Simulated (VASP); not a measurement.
# CsSe2I6 (Fm-3m) in VASP: single point with PBE

Aim: the single point of CsSe2I6 with PBE.

All numbers are computed with VASP 6.6.1; they aren't measurements. Logs are shortened: lines on timing, memory, paths and dates and some standing lists are left out, and cuts for length are marked.

## (1) The cell of the first run

It takes space group Fm-3m (No. 225, cubic). Conventional cell: a = 11.850 Å, b = 11.850 Å, c = 11.850 Å, α = 90.00°, β = 90.00°, γ = 90.00°. Cs (site symmetry m-3m) has 6 I at 3.47 Å within 4.6 Å. Se (site symmetry -43m) has 12 I at 4.22 Å and 4 Cs at 5.13 Å within 5.5 Å. I (site symmetry 4mm) has 4 I at 3.47 Å and 1 Cs at 3.47 Å and 4 Se at 4.22 Å within 4.6 Å.

The cell was built from a structure type or drawn by symmetry, and may not be a known phase.

## (2) Single point, PBE

Contents of INCAR:

```
SYSTEM = CsSe2I6
PREC     = Accurate       ! precision mode
ENCUT    = 520            ! plane-wave cutoff, eV
EDIFF    = 1E-6           ! SCF threshold, eV
ISMEAR   = 0              ! smearing method
SIGMA    = 0.1            ! smearing width, eV
LREAL    = .False.        ! projectors in reciprocal space
LASPH    = .True.         ! aspherical terms in the spheres
NELM     = 100            ! most SCF steps
ALGO     = Fast           ! electronic algorithm
ISIF     = 2              ! what is computed and relaxed
LWAVE    = .False.        ! write WAVECAR
LCHARG   = .False.        ! write CHGCAR
GGA      = PE             ! functional
NBANDS   = 42             ! bands
```

Contents of KPOINTS:

```
regular mesh
0
Gamma
  6 6 6
  0 0 0
```

Contents of POSCAR:

```
CsSe2I6
1.0
    0.0000000000      5.9248537295      5.9248537295
    5.9248537295      0.0000000000      5.9248537295
    5.9248537295      5.9248537295      0.0000000000
Cs Se I
1 2 6
Direct
    0.0000000000      0.0000000000      0.0000000000
    0.2500000000      0.2500000000      0.2500000000
    0.7500000000      0.7500000000      0.7500000000
    0.7067901166      0.2932098834      0.2932098834
    0.2932098834      0.7067901166      0.2932098834
    0.2932098834      0.7067901166      0.7067901166
    0.7067901166      0.2932098834      0.7067901166
    0.2932098834      0.2932098834      0.7067901166
    0.7067901166      0.7067901166      0.2932098834
```

Potentials or basis: VASP PAW PBE potentials, release 64 (Cs_sv, Se, I).

Run with:

```bash
> cat potpaw_PBE.64/Cs_sv/POTCAR potpaw_PBE.64/Se/POTCAR potpaw_PBE.64/I/POTCAR > POTCAR
> mpirun -np 1 vasp_std > vasp.out
```

OUTCAR:

```text
SYSTEM = CsSe2I6
   PREC = Accurate
   ENCUT = 520
   EDIFF = 1E-6
   ISMEAR = 0
   LREAL = .False.
   LASPH = .True.
   NELM = 100
   ISIF = 2
   GGA = PE

 ion  position               nearest neighbor table
   1  0.000  0.000  0.000-
   2  0.250  0.250  0.250-
   3  0.750  0.750  0.750-
   4  0.707  0.293  0.293-   5 3.47   7 3.47   8 3.47   9 3.47
   5  0.293  0.707  0.293-   4 3.47   6 3.47   8 3.47   9 3.47
   6  0.293  0.707  0.707-   5 3.47   7 3.47   8 3.47   9 3.47
   7  0.707  0.293  0.707-   4 3.47   6 3.47   8 3.47   9 3.47
   8  0.293  0.293  0.707-   4 3.47   5 3.47   6 3.47   7 3.47
   9  0.707  0.707  0.293-   4 3.47   5 3.47   6 3.47   7 3.47

  LATTYP: Found a face centered cubic cell.
 ALAT       =    11.8497074590

  Lattice vectors:

 A1 = (   0.0000000000,   5.9248537295,   5.9248537295)
 A2 = (   5.9248537295,   0.0000000000,   5.9248537295)
 A3 = (   5.9248537295,   5.9248537295,   0.0000000000)

Analysis of symmetry for initial positions (statically):
=====================================================================
 Subroutine PRICEL returns:
 Original cell was already a primitive cell.

 Routine SETGRP: Setting up the symmetry group for a
 face centered cubic supercell.

 Subroutine GETGRP returns: Found 48 space group operations
 (whereof 48 operations were pure point group operations)
 out of a pool of 48 trial point group operations.

The static configuration has the point symmetry O_h .

Analysis of symmetry for dynamics (positions and initial velocities):
=====================================================================
 Subroutine PRICEL returns:
 Original cell was already a primitive cell.

 Routine SETGRP: Setting up the symmetry group for a
 face centered cubic supercell.

 Subroutine GETGRP returns: Found 48 space group operations
 (whereof 48 operations were pure point group operations)
 out of a pool of 48 trial point group operations.

The dynamic configuration has the point symmetry O_h .

 Subroutine INISYM returns: Found 48 space group operations
 (whereof 48 operations are pure point group operations),
 and found     1 'primitive' translations

----------------------------------------------------------------------------------------

                                     Primitive cell

  volume of cell :     415.9708

  direct lattice vectors                    reciprocal lattice vectors
     0.000000000  5.924853729  5.924853729    -0.084390269  0.084390269  0.084390269
     5.924853729  0.000000000  5.924853729     0.084390269 -0.084390269  0.084390269
     5.924853729  5.924853729  0.000000000     0.084390269  0.084390269 -0.084390269

  length of vectors
     8.379008499  8.379008499  8.379008499     0.146168234  0.146168234  0.146168234

  position of ions in fractional coordinates (direct lattice)
     0.000000000  0.000000000  0.000000000
     0.250000000  0.250000000  0.250000000
     0.750000000  0.750000000  0.750000000
     0.706790117  0.293209883  0.293209883
     0.293209883  0.706790117  0.293209883
     0.293209883  0.706790117  0.706790117
     0.706790117  0.293209883  0.706790117
     0.293209883  0.293209883  0.706790117
     0.706790117  0.706790117  0.293209883

  ion indices of the primitive-cell ions
   primitive index   ion index
                 1           1
                 2           2
                 3           3
                 4           4
                 5           5
                 6           6
                 7           7
                 8           8
                 9           9

----------------------------------------------------------------------------------------

 KPOINTS: regular mesh

Automatic generation of k-mesh.
 Grid dimensions read from file:
 generate k-points for:    6    6    6

 Generating k-lattice:

  Cartesian coordinates                     Fractional coordinates (reciprocal lattice)
    -0.014065045  0.014065045  0.014065045     0.166666667  0.000000000  0.000000000
     0.014065045 -0.014065045  0.014065045     0.000000000  0.166666667  0.000000000
     0.014065045  0.014065045 -0.014065045     0.000000000  0.000000000  0.166666667

  Length of vectors
     0.024361372  0.024361372  0.024361372

  Shift w.r.t. Gamma in fractional coordinates (k-lattice)
     0.000000000  0.000000000  0.000000000

 Subroutine IBZKPT returns following result:
 ===========================================

 Found     16 irreducible k-points:

 Following reciprocal coordinates:
            Coordinates               Weight
  0.000000  0.000000  0.000000      1.000000
  0.166667  0.000000  0.000000      8.000000
  0.333333  0.000000  0.000000      8.000000
  0.500000  0.000000  0.000000      4.000000
  0.166667  0.166667  0.000000      6.000000
  0.333333  0.166667  0.000000     24.000000
[... 8 lines left out ...]
 -0.333333  0.333333  0.166667     24.000000
 -0.333333  0.500000  0.166667     12.000000
   k-points           NKPTS =     16   k-points in BZ     NKDIM =     16   number of bands    NBANDS=     42
   number of dos      NEDOS =    301   number of ions     NIONS =      9
   total plane-waves  NPLWV = 262144
   dimension x,y,z NGX =    64 NGY =   64 NGZ =   64
   dimension x,y,z NGXF=   128 NGYF=  128 NGZF=  128
   ions per type =               1   2   6
   NGX,Y,Z   is equivalent  to a cutoff of  12.70, 12.70, 12.70 a.u.
   NGXF,Y,Z  is equivalent  to a cutoff of  25.40, 25.40, 25.40 a.u.
 SYSTEM =  CsSe2I6
   PREC   = accura    normal or accurate (medium, high low for compatibility)
   ISTART =      0    job   : 0-new  1-cont  2-samecut
   ICHARG =      2    charge: 1-file 2-atom 10-const
   ISPIN  =      1    spin polarized calculation?
   LNONCOLLINEAR =      F non collinear calculations
   LSORBIT =      F    spin-orbit coupling
   LASPH  =      T    aspherical Exc in radial PAW
   ENCUT  =  520.0 eV  38.22 Ry    6.18 a.u.  15.58 15.58 15.58*2*pi/ulx,y,z
   NELM   =    100;   NELMIN=  2; NELMDL= -5     # of ELM steps
   EDIFF  = 0.1E-05   stopping-criterion for ELM
   LREAL  =      F    real-space projection
   EDIFFG = 0.1E-04   stopping-criterion for IOM
   NSW    =      0    number of steps for IOM
   IBRION =     -1    ionic relax: 0-MD 1-quasi-New 2-CG
   NFREE  =      0    steps in history (QN), initial steepest desc. (CG)
   ISIF   =      2    stress and relaxation
   ISYM   =      2    0-nonsym 1-usesym 2-fastsym
   POTIM  = 0.5000    time-step for ionic-motion
   TEBEG  =    0.0;   TEEND  =   0.0 temperature during run
   PSTRESS=    0.0 pullay stress
   NELECT =      63.0000    total number of electrons
   NUPDOWN=      -1.0000    fix difference up-down
   EMIN   =  10.00;   EMAX   =-10.00  energy-range for DOS
   EFERMI =   0.00;   METHOD = LEGACY
   ISMEAR =     0;   SIGMA  =   0.10  broadening in eV -4-tet -1-fermi 0-gaus
   EFERMI_NEDOS =   21; number of points for ismear=-14 and -15
   IALGO  =     68    algorithm
   IMIX   =      4    mixing-type and parameters
     AMIX     =   0.40;   BMIX     =  1.00
     AMIX_MAG =   1.60;   BMIX_MAG =  1.00
  volume/ion in A,a.u.               =      46.22       311.90
  Fermi-wavevector in a.u.,A,eV,Ry     =   0.872638  1.649046 10.360793  0.761497
  Thomas-Fermi vector in A             =   1.991916
   LORBIT       =      0    0 simple, 1 ext, 2 COOP (PROOUT), +10 PAW based schemes
   GGA     = PE    functional components
   LHFCALC =     F    Hartree Fock is set to
   AEXX    =    0.0000 exact exchange contribution
   IVDW    =     0    specifies the selected vdW correction
   LEPSILON=     F    determine dielectric tensor
   LRPA    =     F    only Hartree local field effects (RPA)
 non-spin polarized calculation
 RMM-DIIS sequential band-by-band and
 Gauss-broadening in eV      SIGMA  =   0.10
  energy-cutoff  :      520.00
  volume of cell :      415.97
 maximum number of plane-waves:     11228
 NGX is ok and might be reduce to    64
   NGX = 31   NGY = 31   NGZ = 31

 number of electron      63.0000001 magnetization

 Free energy of the ion-electron system (eV)
  ---------------------------------------------------
  ext. energy  EPLUGINS =         0.00000000
  ---------------------------------------------------
  free energy    TOTEN  =       -11.16968641 eV

  energy without entropy =      -11.02011681  energy(sigma->0) =      -11.09490161

 E-fermi :   0.8939     XC(G=0):  -7.5831

 val. band max:        0.8868181936   @ k =  -0.3333   0.3333   0.0000
 cond. band min:       0.8940364278   @ k =  -0.3333   0.5000   0.1667
 fundamental gap:      0.0072182343
 Fermi energy:         0.8938865019

 k-point     1 :       0.0000    0.0000    0.0000
  band No.  band energies     occupation
      1     -19.3527      2.00000
      2     -11.6619      2.00000
      3     -10.8711      2.00000
      4     -10.8711      2.00000
      5     -10.8711      2.00000
      6     -10.4159      2.00000
[... 34 lines left out ...]
     41       6.6265      0.00000
     42       6.7207      0.00000

 k-point     2 :       0.1667    0.0000    0.0000
  band No.  band energies     occupation
      1     -19.3527      2.00000
      2     -11.6596      2.00000
      3     -10.8731      2.00000
      4     -10.8615      2.00000
      5     -10.8615      2.00000
      6     -10.4299      2.00000
[... 34 lines left out ...]
     41       6.7479      0.00000
     42       6.9157      0.00000

 k-point     3 :       0.3333    0.0000    0.0000
  band No.  band energies     occupation
      1     -19.3527      2.00000
      2     -11.6548      2.00000
      3     -10.8775      2.00000
      4     -10.8405      2.00000
      5     -10.8405      2.00000
      6     -10.4597      2.00000
[... 34 lines left out ...]
     41       7.0147      0.00000
     42       7.3417      0.00000

 k-point     4 :       0.5000    0.0000    0.0000
  band No.  band energies     occupation
      1     -19.3526      2.00000
      2     -11.6523      2.00000
      3     -10.8800      2.00000
      4     -10.8286      2.00000
      5     -10.8286      2.00000
      6     -10.4759      2.00000
[... 484 lines left out ...]
     41       7.2574      0.00000
     42       7.4758      0.00000

 k-point    15 :      -0.3333    0.3333    0.1667
  band No.  band energies     occupation
      1     -19.3526      2.00000
      2     -11.6321      2.00000
      3     -10.8909      2.00000
      4     -10.8794      2.00000
      5     -10.8385      2.00000
      6     -10.4588      2.00000
[... 34 lines left out ...]
     41       7.5782      0.00000
     42       7.6792      0.00000

 k-point    16 :      -0.3333    0.5000    0.1667
  band No.  band energies     occupation
      1     -19.3526      2.00000
      2     -11.6229      2.00000
      3     -10.9041      2.00000
      4     -10.8873      2.00000
      5     -10.8499      2.00000
      6     -10.4476      2.00000
[... 34 lines left out ...]
     41       7.7357      0.00000
     42       7.8418      0.00000

------------------------ aborting loop because EDIFF is reached ----------------------------------------

  FORCE on cell =-STRESS in cart. coord.  units (eV):
  Direction    XX          YY          ZZ          XY          YZ          ZX
  --------------------------------------------------------------------------------------
  -------------------------------------------------------------------------------------
  Total        0.0347149      0.0347149      0.0347149      0.0000000      0.0000000     -0.0000000
  in kB        0.1337097      0.1337097      0.1337097      0.0000000      0.0000000     -0.0000000
  external PRESSURE =       0.1337097 kB  Pullay stress =       0.0000000 kB

 VOLUME and BASIS-vectors are now :
 -----------------------------------------------------------------------------
  energy-cutoff  :      520.00
  volume of cell :      415.97
      direct lattice vectors                 reciprocal lattice vectors
     0.000000000  5.924853729  5.924853729    -0.084390269  0.084390269  0.084390269
     5.924853729  0.000000000  5.924853729     0.084390269 -0.084390269  0.084390269
     5.924853729  5.924853729  0.000000000     0.084390269  0.084390269 -0.084390269

 POSITION                                       TOTAL-FORCE (eV/Angst)
 -----------------------------------------------------------------------------------
      0.00000      0.00000      0.00000        -0.000000     -0.000000      0.000000
      2.96243      2.96243      2.96243        -0.000000      0.000000      0.000000
      8.88728      8.88728      8.88728        -0.000000     -0.000000     -0.000000
      3.47445      5.92485      5.92485         0.014577     -0.000000      0.000000
      5.92485      3.47445      5.92485        -0.000000      0.014577      0.000000
      8.37526      5.92485      5.92485        -0.014577     -0.000000      0.000000
      5.92485      8.37526      5.92485        -0.000000     -0.014577      0.000000
      5.92485      5.92485      3.47445        -0.000000     -0.000000      0.014577
      5.92485      5.92485      8.37526        -0.000000     -0.000000     -0.014577
 -----------------------------------------------------------------------------------
    total drift:                               -0.000000      0.000000      0.000000

  FREE ENERGIE OF THE ION-ELECTRON SYSTEM (eV)
  ---------------------------------------------------
  free  energy   TOTEN  =       -11.1696864116 eV

  energy  without entropy=      -11.0201168086  energy(sigma->0) =      -11.09490161
```

Wall time 6.1 min (1 thread of Intel Xeon Platinum 8259CL at 2.50GHz (Skylake/Cascade Lake), shared host); peak memory 0.69 GiB.

What came out:

* Free energy: -11.1697 eV
* Pressure: 0.0 GPa
* Largest force: 0.015 eV/Å
* Band gap on the k mesh: zero (an odd number of electrons rules out a gap without spin polarisation)

Forces on the atoms (eV/Å):
```
Cs   0.000  0.000  0.000
Se   0.000  0.000  0.000
Se   0.000  0.000  0.000
I    0.015  0.000  0.000
I    0.000  0.015  0.000
I   -0.015  0.000  0.000
I    0.000 -0.015  0.000
I    0.000  0.000  0.015
I    0.000  0.000 -0.015
```

Caveat: spin-orbit coupling is left out, which moves the levels of the heavy elements; an odd number of electrons without spin polarisation forces a metal; a magnetic or distorted state may lie lower.
